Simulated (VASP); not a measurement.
A run of VASP 6.6.1:

Contents of INCAR:

```
  PREC = Accurate
  ENCUT = 500
  EDIFF = 1E-6
  ISMEAR = 0
  SIGMA = 0.1
  LREAL = F
  LASPH = T
  NELM = 120
  ALGO = Normal
  ISIF = 2
  LWAVE = F
  LCHARG = F
  GGA = PE
  NBANDS = 16
  GGA_COMPAT = F
```

The input KPOINTS:

```
regular mesh
0
Gamma
  12 12 12
```

File POSCAR:

```
GaSb
1.0
    0.0000000000      3.1072501448      3.1072501448
    3.1072501448      0.0000000000      3.1072501448
    3.1072501448      3.1072501448      0.0000000000
Ga Sb
1 1
Direct
    0.0000000000      0.0000000000      0.0000000000
    0.2500000000      0.2500000000      0.2500000000
```

Potentials or basis: VASP PAW PBE potentials, release 64 (Ga_d, Sb).

Command:

```console
$ cat potpaw_PBE.64/Ga_d/POTCAR potpaw_PBE.64/Sb/POTCAR > POTCAR
$ mpirun -np 1 vasp_std > vasp.out
```

Hardware: 1 thread of Intel Xeon 8481C (shared host).

Q: Estimate the wall time of this run.

A: Run time: 27 s on 1 thread of Intel Xeon 8481C (shared host), peak memory 0.22 GiB. Counts: scf iterations 13, k points 72.
